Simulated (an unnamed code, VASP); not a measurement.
**One calculation of HC12, two programs**

File INCAR:

```
SYSTEM = HC12
ALGO = Normal ; DIPOL = 0.5 0.5 0.296
EDIFF = 1E-6 ; ENCUT = 520
GGA = PE ; IDIPOL = 3
ISIF = 2 ; ISMEAR = 0
LASPH = .TRUE. ; LCHARG = .FALSE.
LDIPOL = .TRUE. ; LREAL = Auto
LWAVE = .FALSE. ; NBANDS = 68
NELM = 80 ; PREC = Accurate
SIGMA = 0.05
```

The input KPOINTS:

```
k-points
0
G
  5 5 1
  0 0 0
```

File POSCAR:

```
HC12
1.0
    5.0509324483      0.0000000000      0.0000000000
    0.0000000000      5.0509324483      0.0000000000
    0.0000000000      0.0000000000     22.3754933530
C H
24 2
Direct
    0.0000000000      0.2500000000      0.1787670080
    0.0000000000      0.7500000000      0.1787670080
    0.5000000000      0.2500000000      0.1787670080
    0.5000000000      0.7500000000      0.1787670080
    0.0000000000      0.0000000000      0.2186716990
    0.0000000000      0.5000000000      0.2186716990
    0.5000000000      0.0000000000      0.2186716990
    0.5000000000      0.5000000000      0.2186716990
    0.2500000000      0.0000000000      0.2585763899
    0.2500000000      0.5000000000      0.2585763899
    0.7500000000      0.0000000000      0.2585763899
    0.7500000000      0.5000000000      0.2585763899
    0.2500000000      0.2500000000      0.2976014419
    0.2500000000      0.7500000000      0.2976014419
    0.7500000000      0.2500000000      0.2976014419
    0.7500000000      0.7500000000      0.2976014419
    0.0000000000      0.2500000000      0.3394883053
    0.0000000000      0.7500000000      0.3394883053
    0.5000000000      0.2500000000      0.3394883053
    0.5000000000      0.7500000000      0.3394883053
    0.0000000000      0.0000000000      0.3743154719
    0.0000000000      0.5000000000      0.3743154719
    0.5000000000      0.0000000000      0.3743154719
    0.5000000000      0.5000000000      0.3743154719
    0.9257562829      0.3750000000      0.5083907279
    1.0742437171      0.3750000000      0.5083907279
```

Input for the unnamed code:

```yaml
crystal:
  lattice:
    - [5.0509324483, 0.0, 0.0]
    - [0.0, 5.0509324483, 0.0]
    - [0.0, 0.0, 22.375493353]
  atoms:
    - { symbol: C, position: [0.0, 0.25, 0.178767008] }
    - { symbol: C, position: [0.0, 0.75, 0.178767008] }
    - { symbol: C, position: [0.5, 0.25, 0.178767008] }
    - { symbol: C, position: [0.5, 0.75, 0.178767008] }
    - { symbol: C, position: [0.0, 0.0, 0.218671699] }
    - { symbol: C, position: [0.0, 0.5, 0.218671699] }
    - { symbol: C, position: [0.5, 0.0, 0.218671699] }
    - { symbol: C, position: [0.5, 0.5, 0.218671699] }
    - { symbol: C, position: [0.25, 0.0, 0.2585763899] }
    - { symbol: C, position: [0.25, 0.5, 0.2585763899] }
    - { symbol: C, position: [0.75, 0.0, 0.2585763899] }
    - { symbol: C, position: [0.75, 0.5, 0.2585763899] }
    - { symbol: C, position: [0.25, 0.25, 0.2976014419] }
    - { symbol: C, position: [0.25, 0.75, 0.2976014419] }
    - { symbol: C, position: [0.75, 0.25, 0.2976014419] }
    - { symbol: C, position: [0.75, 0.75, 0.2976014419] }
    - { symbol: C, position: [0.0, 0.25, 0.3394883053] }
    - { symbol: C, position: [0.0, 0.75, 0.3394883053] }
    - { symbol: C, position: [0.5, 0.25, 0.3394883053] }
    - { symbol: C, position: [0.5, 0.75, 0.3394883053] }
    - { symbol: C, position: [0.0, 0.0, 0.3743154719] }
    - { symbol: C, position: [0.0, 0.5, 0.3743154719] }
    - { symbol: C, position: [0.5, 0.0, 0.3743154719] }
    - { symbol: C, position: [0.5, 0.5, 0.3743154719] }
    - { symbol: H, position: [0.9257562829, 0.375, 0.5083907279] }
    - { symbol: H, position: [1.0742437171, 0.375, 0.5083907279] }
basis:
  ecutwfc: 420
kpoints:
  mp_grid: { grid: [5, 5, 1] }
hamiltonian:
  xc: pbe
  pseudopotentials: { kind: paw, paw: { folder: soft_1 } }
scf:
  occupations: { method: gaussian, width: 0.05 }
output:
  forces: true
  eigenvalues: true
efield:
  axis: 3
  dipole_correction: true
  ramp_width: 0.04
```

Alike in both runs: task single point; functional PBE; k mesh 5 × 5 × 1; occupations gaussian, width 0.05 eV; no spin polarisation.

|  | VASP | unnamed code |
| --- | --- | --- |
| version | VASP 6.6.1 | unnamed code |
| potentials or method | VASP PAW PBE potentials, release 64 (C, H) | scalar-relativistic, plane waves, PAW |
| plane-wave cutoff (eV) | 520 | 420 |
| valence electrons in the cell | 98 | 98 |

```csv
,VASP,unnamed code,unnamed code less VASP
gap on the k mesh at the Fermi level (eV),none,none,-
rms of the force components (eV/Å),0.780,0.784,+0.0045
```

Atom by atom the forces differ by 0.014 eV/Å (rms over components). A gap of «none» marks a metal or a gap that the smearing closes. With one functional, cell and mesh, what is left measures potentials, basis and numerics.

How long it took:

- unnamed code: 44 s of wall time on 2 threads of an Arm Neoverse N1, started by `dft run input.yaml --threads 2 --pin off --max-ram 6144MiB --backend cpu --events-out ev --progress --plain --runs-dir out`.

Each time is that of a single run on a host shared with other jobs, which can slow it. A time includes anything else that the run computed. The unnamed code was a development build.
